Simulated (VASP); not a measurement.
Wanted: the native input for a VASP 6.6.1 run.

| Item | Value |
| --- | --- |
| Task | single point |
| Functional | PBE |
| Dispersion | D3(BJ) |
| Potentials or basis | VASP PAW PBE potentials, release 64 (Ge_d, Sb) |
| Cutoff | 410 eV |
| k mesh | 9 × 9 × 1 |
| Occupations | gaussian, width 0.1 eV |
| Spin | no spin polarisation |
| Dipole correction | yes |
| Further INCAR settings | ALGO = Normal; EDIFF = 1e-06; NBANDS = 27; NELMDL = -8 |

The structure of GeSb lies in POSCAR:

```
GeSb
1.0
    4.0457706693      0.0000000000      0.0000000000
   -2.0228853346      3.5037401775      0.0000000000
    0.0000000000      0.0000000000     19.8341998421
Ge Sb
2 2
Direct
    0.3333333333      0.6666666667      0.2613798927
    0.6666666667      0.3333333333      0.2268808440
    1.0000000000      0.0000000000      0.5815308878
    0.6666666667      0.3333333333      0.4983443297
```

This cell differs from its parent crystal: layers slid over each other.

One way to write it, as run:

INCAR

```
SYSTEM = GeSb
  PREC = Accurate
  ENCUT = 410
  EDIFF = 1E-6
  ISMEAR = 0
  SIGMA = 0.1
  LREAL = .False.
  LASPH = .True.
  NELM = 120
  ALGO = Normal
  ISIF = 2
  LWAVE = .False.
  LCHARG = .False.
  LDIPOL = .True.
  IDIPOL = 3
  DIPOL = 0.5 0.5 0.392
  GGA = PE
  IVDW = 12
  NBANDS = 27
  GGA_COMPAT = .False.
  NELMDL = -8
```

KPOINTS

```
Automatic mesh
0
Gamma
  9 9 1
  0 0 0
```

Potentials or basis: VASP PAW PBE potentials, release 64 (Ge_d, Sb).

Run with:

```console
$ cat potpaw_PBE.64/Ge_d/POTCAR potpaw_PBE.64/Sb/POTCAR > POTCAR
$ mpirun -np 1 vasp_std > vasp.out
```

Results of the run:

The largest force is 0.244 eV/Å and the band gap on the k mesh is 0.02 eV. The dispersion energy per atom is -0.225 eV.

Caveat: the cell differs from its parent crystal (layers slid over each other); spin-orbit coupling is left out, which moves the levels of the heavy elements.

Run time: 2.8 min on 1 thread of Intel(R) Xeon(R) Processor (Emerald Rapids), on a shared host, peak memory 0.35 GiB.
